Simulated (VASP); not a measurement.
## Pt: relaxation of cell and atoms with LDA

The system is Pt.

```
Pt
1.0
     2.76067    0.00000    0.00000
    -1.38033    2.39081    0.00000
     0.00000    0.00000    4.79213
Pt
2
Direct
  0.66667 0.33333 0.75000
  0.33333 0.66667 0.25000
```

This isn't the form of Pt at room conditions, which is fcc.

| Item | Value |
| --- | --- |
| Program | VASP 6.6.1 |
| Task | relaxation of cell and atoms |
| Functional | LDA |
| Potentials or basis | VASP PAW LDA potentials, release 64 (Pt) |
| Cutoff | 500 eV |
| k mesh | 12 × 12 × 4 |
| Occupations | gaussian, width 0.1 eV |
| Spin | no spin polarisation |
| Dipole correction | no |
| Further INCAR settings | ALGO = Normal; EDIFF = 1e-07; IBRION = 2; EDIFFG = -0.05; NSW = 100; ISIF = 3 |

The relaxed volume is 14.91 Å³/atom, the relaxed cell is a = 2.712 Å, b = 2.712 Å, c = 4.683 Å, α = 90.00°, β = 90.00°, γ = 120.00° and the space group after relaxing (to 0.1 Å) is P6_3/mmc (No. 194). The energy gained by relaxing is 44.4 meV/atom, the ionic steps are 6 and the pressure after relaxing is 0.1 GPa. The band gap on the k mesh is zero (bands 10 and 11 overlap by 1.41 eV).

Stress tensor (GPa, compression positive):
```
 0.31  0.00  0.00
 0.00  0.31  0.00
 0.00  0.00 -0.36
```

The path:
```csv
step,energy change (eV),largest force (eV/Å),pressure (GPa),volume (Å³)
1,0.0000,0.0000,-14.87,31.63
2,0.7976,0.0000,75.01,25.37
3,-0.0877,0.0000,-1.10,29.96
4,-0.0880,0.0000,-0.28,29.88
5,-0.0880,0.0000,0.06,29.84
6,-0.0888,0.0000,0.09,29.83
```

Final structure:
```cif
data_structure
_symmetry_space_group_name_H-M 'P 1'
_symmetry_Int_Tables_number 1
_cell_length_a 2.7118
_cell_length_b 2.7118
_cell_length_c 4.6832
_cell_angle_alpha 90.000
_cell_angle_beta 90.000
_cell_angle_gamma 120.000
_cell_volume 29.83
loop_
_atom_site_label
_atom_site_type_symbol
_atom_site_fract_x
_atom_site_fract_y
_atom_site_fract_z
_atom_site_occupancy
Pt1 Pt 0.66667 0.33333 0.75000 1
Pt2 Pt 0.33333 0.66667 0.25000 1
```

Levels at points of the mesh, in eV from the Fermi level:
```tsv
k point	band 6	band 7	band 8	band 9	band 10	band 11	band 12	band 13	band 14
(0.00, 0.00, 0.00)	-3.34	-3.34	-2.00	-2.00	-0.94	-0.22	-0.22	5.13	14.99
(0.50, 0.00, 0.00)	-3.21	-2.90	0.06	0.33	0.56	2.38	3.94	7.55	9.14
(0.00, 0.00, 0.50)	-3.75	-3.75	-3.75	-0.85	-0.85	-0.85	-0.85	12.43	12.43
(0.50, 0.00, 0.50)	-1.99	-0.99	-0.99	0.46	0.46	1.69	1.69	6.88	6.88
```

Run time: 70 s on 1 thread of Intel Xeon 8481C (shared host), peak memory 0.15 GiB.

Caveat: spin-orbit coupling is left out, which moves the levels of the heavy elements.
